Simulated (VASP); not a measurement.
Wanted: the native input for a VASP 6.6.1 run.

| Property | Result |
| --- | --- |
| Task | single point |
| Functional | PBE |
| Dispersion | D3(BJ) |
| Potentials or basis | VASP PAW PBE potentials, release 64 (S, Hf_pv) |
| Cutoff | 400 eV |
| k mesh | 9 × 9 × 1 |
| Occupations | gaussian, width 0.02 eV |
| Spin | no spin polarisation |
| Dipole correction | yes |
| Further INCAR settings | ALGO = Normal; EDIFF = 1e-06; NBANDS = 18; NELMDL = -8 |

The structure of HfS2 lies in POSCAR:

```
HfS2
1.0
    3.4740000000      0.0000000000      0.0000000000
   -1.7370000000      3.0085722528      0.0000000000
    0.0000000000      0.0000000000     31.8247012176
S Hf
2 1
Direct
    0.6666666667      0.3333333333      0.4566531673
    0.3333333333      0.6666666667      0.5433468327
    0.0000000000      0.0000000000      0.5000000000
```

The input as run:

INCAR

```
PREC = Accurate ; ENCUT = 400
EDIFF = 1E-6 ; ISMEAR = 0
SIGMA = 0.02 ; LREAL = False
LASPH = True ; NELM = 120
ALGO = Normal ; ISIF = 2
LWAVE = False ; LCHARG = False
LDIPOL = True ; IDIPOL = 3
DIPOL = 0.5 0.5 0.500 ; GGA = PE
IVDW = 12 ; NBANDS = 18
GGA_COMPAT = False ; NELMDL = -8
```

KPOINTS

```
regular mesh
0
Gamma
  9 9 1
```

Potentials or basis: VASP PAW PBE potentials, release 64 (S, Hf_pv).

Launch:

```sh
$ cat potpaw_PBE.64/S/POTCAR potpaw_PBE.64/Hf_pv/POTCAR > POTCAR
$ mpirun -np 1 vasp_std > vasp.out
```

It gave:

| Quantity | Value |
| --- | --- |
| Largest force | 1.999 eV/Å |
| Band gap on the k mesh | 1.13 eV (least direct gap 1.99 eV) |
| Dispersion energy per atom | -0.254 eV |

Caveat: spin-orbit coupling is left out, which moves the levels of the heavy elements.

Wall time 60 s on 1 thread of Intel Xeon 8481C, with other jobs on the host, peak memory 0.33 GiB.
